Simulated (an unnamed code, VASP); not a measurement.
**Two plane-wave programs on Cu**

```
Cu
1.0
     1.20200   -3.92264    0.00000
     1.20200    3.92264    0.00000
     0.00000    0.00000    2.44204
Cu
2
Direct
  0.86613 0.13387 0.75000
  0.13387 0.86613 0.25000
```

Alike in both runs: task single point; functional r2SCAN; k mesh 11 × 11 × 11; occupations fermi-dirac, width 0.05 eV; no spin polarisation.

|  | VASP | unnamed code |
| --- | --- | --- |
| version | VASP 6.6.1 | unnamed code |
| potentials or method | VASP PAW PBE potentials, release 64 (Cu_sv_GW) | unnamed-code PAW |
| plane-wave cutoff (eV) | 900 | 500 |
| valence electrons in the cell | 38 | 38 |

|  | VASP | unnamed code | unnamed code less VASP |
| --- | --- | --- | --- |
| gap on the k mesh at the Fermi level (eV) | none | none | - |
| pressure (GPa) | 6.2 | 6.9 | +0.73 |
| traceless stress, the component that is largest in VASP (GPa) | 0.73 | 0.68 | -0.054 |
| rms of the force components (eV/Å) | 0.035 | 0.040 | +0.0046 |

VASP's potentials were made for PBE, not for r2SCAN. Atom by atom the forces differ by 0.005 eV/Å (rms over components). A gap of «none» marks a metal or a gap that the smearing closes. With one functional, cell and mesh, what is left measures potentials, basis and numerics.

How long it took:

|  | VASP | unnamed code |
| --- | --- | --- |
| wall time | not given | 6 s |
| run on | 1 core | 2 threads |
| processor | Intel Xeon 6975P-C (Granite Rapids) | Intel Xeon Platinum 8488C (Sapphire Rapids) |
| launch command | `mpirun -np 1 vasp_std > vasp.out` | `dft run input.yaml --threads 2 --pin off --max-ram 5632MiB --backend cpu --events-out ev --progress --plain --runs-dir out` |

Each time is that of a single run on a host shared with other jobs, which can slow it. A run may also have computed things that aren't shown. The unnamed code was a development build.
